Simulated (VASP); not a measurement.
Input of a VASP 6.6.1 run:

Contents of INCAR:

```
SYSTEM = Al9H
PREC     = Accurate       ! precision mode
ENCUT    = 520            ! plane-wave cutoff, eV
EDIFF    = 1E-6           ! SCF threshold, eV
ISMEAR   = 0              ! smearing method
SIGMA    = 0.1            ! smearing width, eV
LREAL    = Auto         
LASPH    = .True.         ! aspherical terms in the spheres
NELM     = 80             ! most SCF steps
ALGO     = Normal         ! electronic algorithm
ISIF     = 2              ! what is computed and relaxed
LWAVE    = .False.        ! write WAVECAR
LCHARG   = .False.        ! write CHGCAR
LDIPOL   = .True.       
IDIPOL   = 3            
DIPOL    = 0.5 0.5 0.300
GGA      = PE             ! functional
NBANDS   = 44             ! bands
```

KPOINTS

```
regular mesh
0
Gamma
  5 3 1
  0 0 0
```

Contents of POSCAR:

```
Al9H
1.0
    5.7070863106      0.0000000000      0.0000000000
   -1.4267715776      9.7014842380      0.0000000000
    0.0000000000      0.0000000000     22.7903703519
Al H
18 2
Direct
    0.2662216041      0.0648864163      0.1755127248
    0.7662216041      0.0648864163      0.1755127248
    0.3354806058      0.3419224231      0.2192029854
    0.8354806058      0.3419224231      0.2192029854
    0.1493324061      0.5973296244      0.2279410375
    0.6493324061      0.5973296244      0.2279410375
    0.4631842064      0.8527368258      0.2366790896
    0.9631842065      0.8527368258      0.2366790896
    0.0319772093      0.1277109169      0.2808262502
    0.5319772093      0.1277109169      0.2808262502
    0.0997917601      0.4042231294      0.3301071124
    0.5997917601      0.4042231294      0.3301071124
    0.4144000537      0.6596656514      0.3369822081
    0.9144000537      0.6596656514      0.3369822081
    0.2263076916      0.9110819252      0.3449259130
    0.7263076916      0.9110819252      0.3449259130
    0.2962427243      0.1814072004      0.3857054631
    0.7962427243      0.1814072004      0.3857054631
    0.6062643800      0.2895085324      0.4616147166
    0.6062643800      0.5597556849      0.4616147166
```

Potentials or basis: VASP PAW PBE potentials, release 64 (Al, H).

The run is started by

```bash
$ cat potpaw_PBE.64/Al/POTCAR potpaw_PBE.64/H/POTCAR > POTCAR
$ mpirun -np 1 vasp_std > vasp.out
```

Question: What does it give for the band gap on the k mesh?

Answer: Zero (bands 28 and 29 overlap by 0.66 eV).

Question: What does it give for the largest force?

Answer: 1.375 eV/Å.

Forces on the atoms (eV/Å):
```
Al  -0.241  0.126 -0.076
Al   0.247  0.193 -0.034
Al   0.033 -0.013  0.020
Al  -0.025 -0.012 -0.027
Al  -0.014 -0.048  0.024
Al   0.011 -0.148  0.086
Al  -0.067 -0.044 -0.082
Al   0.038 -0.030 -0.148
Al   0.034 -0.057 -0.151
Al  -0.046  0.136  0.169
Al   0.013 -0.100  0.019
Al  -0.009  0.024  0.119
Al   0.064 -0.096  0.399
Al  -0.036 -0.052  0.239
Al  -0.014  0.043  0.030
Al   0.030  0.058  0.088
Al   0.060  0.279  0.437
Al  -0.241  0.505  0.876
H    0.157 -0.575 -1.239
H    0.008 -0.188 -0.749
```

The PBE single point behind this (20 atoms in its input) needed 13 min of wall time on one MPI rank of AMD EPYC 9R45 (Zen 5). The host was shared with other jobs.
